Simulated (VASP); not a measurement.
Runs of VASP 6.6.1 on ScAl3. The structure is that of space group Pm-3m (No. 221), or close to it. The cells are those of the table. 

```csv
task,cell,smearing,gap on the mesh (eV),pressure (GPa),relaxed volume (Å³/atom)
relaxation of cell and atoms,"relaxed from a = 4.088 Å, 4 atoms",gaussian 0.1 eV,none,0.0,16.89
relaxation of cell and atoms,"relaxed from a = 4.071 Å, 4 atoms",fermi-dirac 0.15 eV,none,0.0,16.92
single point,"a = 3.988 Å, 4 atoms",gaussian 0.1 eV,none,6.6,-
single point,"a = 4.190 Å, 4 atoms",gaussian 0.1 eV,none,(b),-
single point,"a = 4.030 Å, 4 atoms",gaussian 0.1 eV,none,(a),-
single point,"a = 4.071 Å, 4 atoms",gaussian 0.1 eV,none,0.1,-
single point,"a = 3.945 Å, 4 atoms",gaussian 0.1 eV,none,10.7,-
```

Alike in all rows: level PBEsol; potentials or basis VASP PAW PBE potentials, release 64 (Sc_sv, Al); no spin polarisation; k mesh 10 × 10 × 10; cutoff (eV) 500.

Problem. Fill in the values left out.

Solution. (a) 3.1; (b) -6.5.

Caveats: the PAW data sets were made with another functional, which shifts forces and pressure a little; the cell stands under pressure (at least some runs); the cell stands under tension (at least some runs).

A gap of «none» marks levels without a gap at the run's occupations.

Wall-clock times with 4 atoms in the input: PBEsol single point (5 runs), 35 to 58 s each; PBEsol cell relaxation (2 runs), 2.4 to 3 min each. They ran on one MPI rank of Intel Xeon (Emerald Rapids) or Intel Xeon 8481C. Launch command: `mpirun -np 1 vasp_std > vasp.out`. This isn't a like-for-like benchmark. The hosts were shared with other jobs.
